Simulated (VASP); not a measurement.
# NbAs (P-6m2) in VASP: relaxation of cell and atoms with r2SCAN

Aim: the relaxation of cell and atoms of NbAs with r2SCAN.

Everything below comes from runs of VASP 6.6.1. Logs are shortened: lines on timing, memory, paths and dates and some standing lists are left out, and cuts for length are marked.

## 1. The cell of the first run

It takes space group P-6m2 (No. 187, hexagonal). The conventional cell has a = 3.439 Å, b = 3.439 Å, c = 3.444 Å, α = 90.00°, β = 90.00°, γ = 120.00°. Nb (site symmetry -6m2) has 6 As at 2.63 Å and 8 Nb at 3.44 Å within 3.5 Å. Within 3.5 Å of As (site symmetry -6m2) lie 6 Nb at 2.63 Å and 8 As at 3.44 Å.

## 2. Relaxation of cell and atoms, r2SCAN

Input file POSCAR:

```
NbAs
1.0
    3.4390928007      0.0000000000      0.0000000000
   -1.7195464004      2.9783417314      0.0000000000
    0.0000000000      0.0000000000      3.4436740628
Nb As
1 1
Direct
    0.6666666667      0.3333333333      0.0000000000
    0.0000000000      0.0000000000      0.5000000000
```

Input file INCAR.step1:

```
SYSTEM = NbAs
PREC     = Accurate       ! precision mode
ENCUT    = 600            ! plane-wave cutoff, eV
ISMEAR   = 0              ! smearing method
SIGMA    = 0.1            ! smearing width, eV
LREAL    = .False.        ! projectors in reciprocal space
LASPH    = .True.         ! aspherical terms in the spheres
NELM     = 80             ! most SCF steps
GGA      = PE             ! functional
ALGO     = Normal         ! electronic algorithm
EDIFF    = 1E-4           ! SCF threshold, eV
LWAVE    = .True.         ! write WAVECAR
LCHARG   = .False.        ! write CHGCAR
```

Input file INCAR.step2:

```
SYSTEM = NbAs
PREC     = Accurate       ! precision mode
ENCUT    = 600            ! plane-wave cutoff, eV
EDIFF    = 1E-7           ! SCF threshold, eV
ISMEAR   = 0              ! smearing method
SIGMA    = 0.1            ! smearing width, eV
LREAL    = .False.        ! projectors in reciprocal space
LASPH    = .True.         ! aspherical terms in the spheres
NELM     = 80             ! most SCF steps
ALGO     = Normal         ! electronic algorithm
ISIF     = 3              ! what is computed and relaxed
LWAVE    = .False.        ! write WAVECAR
LCHARG   = .False.        ! write CHGCAR
METAGGA  = R2SCAN         ! meta-GGA
LMIXTAU  = .True.       
IBRION   = 2              ! ionic algorithm
NSW      = 80             ! ionic steps
EDIFFG   = -0.01          ! ionic threshold
ISTART   = 1
```

Input file KPOINTS:

```
Automatic mesh
0
Gamma
  15 15 12
  0 0 0
```

Potentials or basis: VASP PAW PBE potentials, release 64 (Nb_sv, As).

Started as:

```console
> cat potpaw_PBE.64/Nb_sv/POTCAR potpaw_PBE.64/As/POTCAR > POTCAR
> cp INCAR.step1 INCAR
> mpirun -np 1 vasp_std > vasp.out
> cp INCAR.step2 INCAR
> mpirun -np 1 vasp_std > vasp.out
```

OUTCAR:

```text
SYSTEM = NbAs
   PREC = Accurate
   ENCUT = 600
   EDIFF = 1E-7
   ISMEAR = 0
   LREAL = .False.
   LASPH = .True.
   NELM = 80
   ISIF = 3
   METAGGA = R2SCAN
   IBRION = 2
   NSW = 80
   EDIFFG = -0.01
   ISTART = 1

 ion  position               nearest neighbor table
   1  0.667  0.333  0.000-   2 2.63   2 2.63   2 2.63   2 2.63   2 2.63   2 2.63
   2  0.000  0.000  0.500-   1 2.63   1 2.63   1 2.63   1 2.63   1 2.63   1 2.63

  LATTYP: Found a hexagonal cell.
 ALAT       =     3.4390928007
 C/A-ratio  =     1.0013321135

  Lattice vectors:

 A1 = (   3.4390928007,   0.0000000000,   0.0000000000)
 A2 = (  -1.7195464004,   2.9783417314,   0.0000000000)
 A3 = (   0.0000000000,   0.0000000000,   3.4436740628)

Analysis of symmetry for initial positions (statically):
=====================================================================
 Subroutine PRICEL returns:
 Original cell was already a primitive cell.

 Routine SETGRP: Setting up the symmetry group for a
 hexagonal supercell.

 Subroutine GETGRP returns: Found 12 space group operations
 (whereof 12 operations were pure point group operations)
 out of a pool of 24 trial point group operations.

The static configuration has the point symmetry D_3h.

Analysis of symmetry for dynamics (positions and initial velocities):
=====================================================================
 Subroutine PRICEL returns:
 Original cell was already a primitive cell.

 Routine SETGRP: Setting up the symmetry group for a
 hexagonal supercell.

 Subroutine GETGRP returns: Found 12 space group operations
 (whereof 12 operations were pure point group operations)
 out of a pool of 24 trial point group operations.

The dynamic configuration has the point symmetry D_3h.

 Subroutine INISYM returns: Found 12 space group operations
 (whereof 12 operations are pure point group operations),
 and found     1 'primitive' translations

----------------------------------------------------------------------------------------

                                     Primitive cell

  volume of cell :      35.2728

  direct lattice vectors                    reciprocal lattice vectors
     3.439092801  0.000000000  0.000000000     0.290774358  0.167878654  0.000000000
    -1.719546400  2.978341731  0.000000000     0.000000000  0.335757307  0.000000000
     0.000000000  0.000000000  3.443674063     0.000000000  0.000000000  0.290387528

  length of vectors
     3.439092801  3.439092801  3.443674063     0.335757307  0.335757307  0.290387528

  position of ions in fractional coordinates (direct lattice)
     0.666666667  0.333333333  0.000000000
     0.000000000  0.000000000  0.500000000

  ion indices of the primitive-cell ions
   primitive index   ion index
                 1           1
                 2           2

----------------------------------------------------------------------------------------

 KPOINTS: Automatic mesh

Automatic generation of k-mesh.
 Grid dimensions read from file:
 generate k-points for:   15   15   12

 Generating k-lattice:

  Cartesian coordinates                     Fractional coordinates (reciprocal lattice)
     0.019384957  0.011191910  0.000000000     0.066666667  0.000000000  0.000000000
     0.000000000  0.022383820  0.000000000     0.000000000  0.066666667  0.000000000
     0.000000000  0.000000000  0.024198961     0.000000000  0.000000000  0.083333333

  Length of vectors
     0.022383820  0.022383820  0.024198961

  Shift w.r.t. Gamma in fractional coordinates (k-lattice)
     0.000000000  0.000000000  0.000000000

 Subroutine IBZKPT returns following result:
 ===========================================

 Found    189 irreducible k-points:

 Following reciprocal coordinates:
            Coordinates               Weight
  0.000000  0.000000  0.000000      1.000000
  0.066667  0.000000  0.000000      6.000000
  0.133333  0.000000  0.000000      6.000000
  0.200000  0.000000  0.000000      6.000000
  0.266667  0.000000  0.000000      6.000000
  0.333333  0.000000  0.000000      6.000000
[... 16 lines left out ...]
  0.333333  0.200000  0.000000     12.000000
  0.400000  0.200000  0.000000      6.000000
 [... further k-points ...]
   k-points           NKPTS =    189   k-points in BZ     NKDIM =    189   number of bands    NBANDS=     13
   number of dos      NEDOS =    301   number of ions     NIONS =      2
   total plane-waves  NPLWV =  21952
   dimension x,y,z NGX =    28 NGY =   28 NGZ =   28
   dimension x,y,z NGXF=    56 NGYF=   56 NGZF=   56
   ions per type =               1   1
   NGX,Y,Z   is equivalent  to a cutoff of  13.54, 13.54, 13.52 a.u.
   NGXF,Y,Z  is equivalent  to a cutoff of  27.07, 27.07, 27.03 a.u.
 SYSTEM =  NbAs
   PREC   = accura    normal or accurate (medium, high low for compatibility)
   ISTART =      1    job   : 0-new  1-cont  2-samecut
   ICHARG =      0    charge: 1-file 2-atom 10-const
   ISPIN  =      1    spin polarized calculation?
   LNONCOLLINEAR =      F non collinear calculations
   LSORBIT =      F    spin-orbit coupling
   LASPH  =      T    aspherical Exc in radial PAW
   ENCUT  =  600.0 eV  44.10 Ry    6.64 a.u.   6.87  6.87  6.88*2*pi/ulx,y,z
   NELM   =     80;   NELMIN=  2; NELMDL=  0     # of ELM steps
   EDIFF  = 0.1E-06   stopping-criterion for ELM
   LREAL  =      F    real-space projection
   EDIFFG = -.1E-01   stopping-criterion for IOM
   NSW    =     80    number of steps for IOM
   IBRION =      2    ionic relax: 0-MD 1-quasi-New 2-CG
   NFREE  =      1    steps in history (QN), initial steepest desc. (CG)
   ISIF   =      3    stress and relaxation
   ISYM   =      2    0-nonsym 1-usesym 2-fastsym
   POTIM  = 0.5000    time-step for ionic-motion
   TEBEG  =    0.0;   TEEND  =   0.0 temperature during run
   PSTRESS=    0.0 pullay stress
   NELECT =      18.0000    total number of electrons
   NUPDOWN=      -1.0000    fix difference up-down
   EMIN   =  10.00;   EMAX   =-10.00  energy-range for DOS
   EFERMI =   0.00;   METHOD = LEGACY
   ISMEAR =     0;   SIGMA  =   0.10  broadening in eV -4-tet -1-fermi 0-gaus
   EFERMI_NEDOS =   21; number of points for ismear=-14 and -15
   IALGO  =     38    algorithm
   IMIX   =      4    mixing-type and parameters
     AMIX     =   0.40;   BMIX     =  1.00
     AMIX_MAG =   1.60;   BMIX_MAG =  1.00
  volume/ion in A,a.u.               =      17.64       119.02
  Fermi-wavevector in a.u.,A,eV,Ry     =   1.308234  2.472204 23.286056  1.711477
  Thomas-Fermi vector in A             =   2.438915
   LORBIT       =      0    0 simple, 1 ext, 2 COOP (PROOUT), +10 PAW based schemes
   METAGGA = R2SCAN    functional components
   LHFCALC =     F    Hartree Fock is set to
   AEXX    =    0.0000 exact exchange contribution
   IVDW    =     0    specifies the selected vdW correction
   LEPSILON=     F    determine dielectric tensor
   LRPA    =     F    only Hartree local field effects (RPA)
 conjugate gradient relaxation of ions
 non-spin polarized calculation
 Gauss-broadening in eV      SIGMA  =   0.10
  energy-cutoff  :      600.00
  volume of cell :       35.27
 maximum number of plane-waves:      1198
 NGX is ok and might be reduce to    28
   NGX = 13   NGY = 13   NGZ = 13

--------------------------------------- Ionic step        1  -------------------------------------------

 number of electron      18.0000000 magnetization

 Free energy of the ion-electron system (eV)
  ---------------------------------------------------
  ext. energy  EPLUGINS =         0.00000000
  ---------------------------------------------------
  free energy    TOTEN  =       -41.12283874 eV

  energy without entropy =      -41.12142190  energy(sigma->0) =      -41.12213032

------------------------ aborting loop because EDIFF is reached ----------------------------------------

  FORCE on cell =-STRESS in cart. coord.  units (eV):
  Direction    XX          YY          ZZ          XY          YZ          ZX
  --------------------------------------------------------------------------------------
  -------------------------------------------------------------------------------------
  Total       -0.1326811     -0.1326811      0.1502928      0.0000000      0.0000000      0.0000000
  in kB       -6.0266935     -6.0266935      6.8266590      0.0000000      0.0000000      0.0000000
  external PRESSURE =      -1.7422427 kB  Pullay stress =       0.0000000 kB
[... 129 lines left out ...]
  energy  without entropy=      -41.1222057388  energy(sigma->0) =      -41.12291530

--------------------------------------- Ionic step        5  -------------------------------------------

 number of electron      18.0000000 magnetization

 Free energy of the ion-electron system (eV)
  ---------------------------------------------------
  ext. energy  EPLUGINS =         0.00000000
  ---------------------------------------------------
  free energy    TOTEN  =       -41.12366524 eV

  energy without entropy =      -41.12224798  energy(sigma->0) =      -41.12295661

 E-fermi :   9.3146     XC(G=0): -12.5884

 val. band max:        9.3058545991   @ k =   0.0000   0.0000   0.1667
 cond. band min:       9.3453021481   @ k =   0.0667   0.0667   0.4167
 fundamental gap:      0.0394475490
 Fermi energy:         9.3146370745

 k-point     1 :       0.0000    0.0000    0.0000
  band No.  band energies     occupation
      1     -47.5945      2.00000
      2     -22.9678      2.00000
      3     -22.8035      2.00000
      4     -22.8035      2.00000
      5      -4.3107      2.00000
      6       6.6910      2.00000
      7       7.2338      2.00000
      8       7.2338      2.00000
      9       8.8789      2.00000
     10      10.8517      0.00000
     11      10.8517      0.00000
     12      14.1605      0.00000
     13      14.1605      0.00000
[... 353 lines left out ...]
 k-point    24 :       0.4000    0.2000    0.0000
  band No.  band energies     occupation
      1     -47.5648      2.00000
      2     -23.0743      2.00000
      3     -22.9401      2.00000
      4     -22.9157      2.00000
      5      -1.8569      2.00000
      6       3.5004      2.00000
      7       5.8845      2.00000
      8       6.4413      2.00000
      9       9.5566      0.00062
     10       9.5776      0.00020
     11      11.2758      0.00000
     12      12.0112      0.00000
     13      16.0118      0.00000

 [... further k-points ...]

------------------------ aborting loop because EDIFF is reached ----------------------------------------

  FORCE on cell =-STRESS in cart. coord.  units (eV):
  Direction    XX          YY          ZZ          XY          YZ          ZX
  --------------------------------------------------------------------------------------
  -------------------------------------------------------------------------------------
  Total        0.0016304      0.0016304      0.0034989     -0.0000000     -0.0000000      0.0000000
  in kB        0.0742506      0.0742506      0.1593474     -0.0000000     -0.0000000      0.0000000
  external PRESSURE =       0.1026162 kB  Pullay stress =       0.0000000 kB
[... 17 lines left out ...]
  FREE ENERGIE OF THE ION-ELECTRON SYSTEM (eV)
  ---------------------------------------------------
  free  energy   TOTEN  =       -41.1236652400 eV

  energy  without entropy=      -41.1222479750  energy(sigma->0) =      -41.12295661

 reached required accuracy - stopping structural energy minimisation
```

Run time: 13 min. Hardware: 1 thread of Intel Xeon Platinum 8559C (Emerald Rapids), shared host; peak memory 0.26 GiB.

What came out:

| Item | Value |
| --- | --- |
| Free energy | -41.1237 eV |
| Relaxed volume | 17.59 Å³/atom |
| Relaxed cell | a = 3.427 Å, b = 3.427 Å, c = 3.460 Å, α = 90.00°, β = 90.00°, γ = 120.00° |
| Space group after relaxing (to 0.1 Å) | P-6m2 (No. 187) |
| Energy gained by relaxing | 0.4 meV/atom |
| Ionic steps | 5 |
| Pressure after relaxing | 0.0 GPa |
| Band gap on the k mesh | zero (bands 9 and 10 overlap by 0.53 eV) |

Step by step:
| step | energy change (eV) | largest force (eV/Å) | pressure (GPa) | volume (Å³) |
| --- | --- | --- | --- | --- |
| 1 | 0.0000 | 0.0000 | -0.17 | 35.27 |
| 2 | -0.0008 | 0.0000 | 0.08 | 35.17 |
| 3 | -0.0008 | 0.0000 | 0.13 | 35.16 |
| 4 | -0.0008 | 0.0000 | -0.23 | 35.23 |
| 5 | -0.0008 | 0.0000 | 0.01 | 35.18 |

Final structure:
```
CELL_PARAMETERS angstrom
3.42667 0.00000 0.00000
-1.71334 2.96758 0.00000
0.00000 0.00000 3.45953
ATOMIC_POSITIONS crystal
Nb 0.66667 0.33333 0.00000
As 0.00000 0.00000 0.50000
```

Caveat: the PAW data sets were made with another functional, which shifts forces and pressure a little.

The gap in the log of VASP goes by the Fermi energy; the results here count the filled bands.